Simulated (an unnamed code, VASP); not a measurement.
# Two plane-wave programs on ZnSe

```
Zn Se
1.0
     3.37223    0.00000    0.00000
     0.00000    3.37223    0.00000
     0.00000    0.00000    3.37223
Zn Se
1 1
Cartesian
  1.6861 1.6861 1.6861
  0.0000 0.0000 0.0000
```

Alike in both runs: functional PBE; k mesh 5 × 5 × 5; no spin polarisation.

The unnamed code relaxed the structure, and its values are those at the end. VASP's run is a single point on that final structure, the one shown.

|  | VASP | unnamed code |
| --- | --- | --- |
| version | VASP 6.6.1 | unnamed code |
| potentials or method | VASP PAW PBE potentials, release 64 (Zn, Se), cutoff 500 eV | PAW plane waves |
| occupations | tetrahedron | tetrahedron-uncorrected |
| valence electrons in the cell | 18 | 28 |

```csv
,VASP,unnamed code,unnamed code less VASP
gap on the k mesh at the Fermi level (eV),none,none,-
pressure (GPa),0.1,0.0,-0.10
```

A gap of «none» marks a metal or a gap that the smearing closes. VASP's potentials hold 18 valence electrons a cell and the unnamed code's 28, so a difference there can come from the potentials and not from the codes. The unnamed code's warnings: band table not solved further, forces under tetrahedra.

The k mesh is coarse, so the values compare programs but aren't converged.

Cost of the runs:

- unnamed code: 2.6 s of wall time on 1 thread of an Intel Xeon 6975P-C (Granite Rapids), started by `dft run input.yaml --threads 1 --pin off --max-ram 2560MiB --backend cpu --events-out ev --progress --plain --runs-dir out`.

Each time is that of a single run on a shared host, so it is rough. The unnamed code's time covers its whole relaxation, of 7 steps. The unnamed code was a development build.
